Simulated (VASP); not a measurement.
A run of VASP 6.6.1:

Contents of POSCAR:

```
SiC
1.0
    4.3562899640      0.0000000000      0.0000000000
    0.0000000000     -4.3562899640      0.0000000000
    0.0000000000      0.0000000000     -4.3562899640
Si C
4 4
Direct
    0.0212052099      0.0212052099      0.0212052099
    0.5000000000      0.5000000000      0.0000000000
    0.5000000000      0.0000000000      0.5000000000
    0.0000000000      0.5000000000      0.5000000000
    0.7500000000      0.7500000000      0.7500000000
    0.2500000000      0.2500000000      0.7500000000
    0.2500000000      0.7500000000      0.2500000000
    0.7500000000      0.2500000000      0.2500000000
```

Contents of INCAR.step1:

```
  PREC = Accurate
  ENCUT = 520
  ISMEAR = 0
  SIGMA = 0.05
  LREAL = False
  LASPH = True
  NELM = 80
  NBANDS = 26
  GGA = PE
  ALGO = Normal
  EDIFF = 1E-4
  LWAVE = True
  LCHARG = False
```

Contents of INCAR.step2:

```
  PREC = Accurate
  ENCUT = 520
  EDIFF = 1E-6
  ISMEAR = 0
  SIGMA = 0.05
  LREAL = False
  LASPH = True
  NELM = 80
  ALGO = Normal
  ISIF = 2
  LWAVE = False
  LCHARG = True
  METAGGA = R2SCAN
  LMIXTAU = True
  LELF = True
  LVHAR = True
  NBANDS = 26
  ISTART = 1
```

File KPOINTS:

```
Automatic mesh
0
Gamma
  6 6 6
```

Potentials or basis: VASP PAW PBE potentials, release 64 (Si, C).

Launch:

```bash
$ cat potpaw_PBE.64/Si/POTCAR potpaw_PBE.64/C/POTCAR > POTCAR
$ cp INCAR.step1 INCAR
$ mpirun -np 1 vasp_std > vasp.out
$ cp INCAR.step2 INCAR
$ mpirun -np 1 vasp_std > vasp.out
```

Hardware: 1 thread of Intel(R) Xeon(R) 6975P-C (Granite Rapids) (shared host).

Estimate the wall time of this run.

Run time: 67 s on 1 thread of Intel(R) Xeon(R) 6975P-C (Granite Rapids) (shared host), peak memory 0.2 GiB. Counts: k points 32.
